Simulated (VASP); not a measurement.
Wanted: the native input for a VASP 6.6.1 run.

| Quantity | Value |
| --- | --- |
| Task | single point |
| Functional | r2SCAN |
| Dispersion | D3(BJ) |
| Potentials or basis | VASP PAW PBE potentials, release 64 (Cd) |
| Cutoff | 520 eV |
| k mesh | 10 × 10 × 10 |
| Occupations | fermi-dirac, width 0.01 eV |
| Spin | non-collinear spin, zero start, spin-orbit coupling |
| Starting moments | [[0.0, 0.0, 0.0]] μB |
| Dipole correction | no |
| Further INCAR settings | ALGO = Normal; EDIFF = 1e-07; NBANDS = 23 |

The system is Cd.

```
Cd
1.0
     0.00000    2.21815    2.21815
     2.21815    0.00000    2.21815
     2.21815    2.21815    0.00000
Cd
1
Direct
  0.00000 0.00000 0.00000
```

This isn't the form of Cd at room conditions, which is hcp.

These files were run (other wordings do the same):

POSCAR

```
Cd
1.0
    0.0000000000      2.2181497500      2.2181497500
    2.2181497500      0.0000000000      2.2181497500
    2.2181497500      2.2181497500      0.0000000000
Cd
1
Direct
    0.0000000000      0.0000000000      0.0000000000
```

INCAR.step1

```
SYSTEM = Cd
PREC = Accurate
ENCUT = 520
ISMEAR = -1
SIGMA = 0.01
LREAL = .FALSE.
LASPH = .TRUE.
NELM = 150
MAGMOM = 0 0 0
LSORBIT = .TRUE.
GGA_COMPAT = .FALSE.
NBANDS = 23
GGA = PE
ALGO = Normal
EDIFF = 1E-4
LWAVE = .TRUE.
LCHARG = .FALSE.
```

INCAR.step2

```
SYSTEM = Cd
PREC = Accurate
ENCUT = 520
EDIFF = 1E-7
ISMEAR = -1
SIGMA = 0.01
LREAL = .FALSE.
LASPH = .TRUE.
NELM = 150
ALGO = Normal
ISIF = 2
LWAVE = .FALSE.
LCHARG = .FALSE.
MAGMOM = 0 0 0
LORBIT = 11
LSORBIT = .TRUE.
GGA_COMPAT = .FALSE.
LORBMOM = .TRUE.
METAGGA = R2SCAN
LMIXTAU = .TRUE.
IVDW = 12
NBANDS = 23
VDW_S6 = 1.0
VDW_S8 = 0.78981345
VDW_A1 = 0.49484001
VDW_A2 = 5.73083694
ISTART = 1
```

KPOINTS

```
Automatic mesh
0
G
  10 10 10
  0 0 0
```

Potentials or basis: VASP PAW PBE potentials, release 64 (Cd).

Run with:

```console
$ cat potpaw_PBE.64/Cd/POTCAR > POTCAR
$ cp INCAR.step1 INCAR
$ mpirun -np 1 vasp_ncl > vasp.out
$ cp INCAR.step2 INCAR
$ mpirun -np 1 vasp_ncl > vasp.out
```

It gave:

The pressure is -1.4 GPa. The net moment is 0.00 μB per cell. The valence electrons inside the program's atomic spheres are Cd 10.32 and the dispersion energy per atom is -0.207 eV.

Caveat: three body term missing; the PAW data sets were made with another functional, which shifts forces and pressure a little.

Run time: 3.4 min on 1 thread of AMD EPYC 9R45 96-Core Processor (Zen 5) (shared host), peak memory 0.21 GiB.
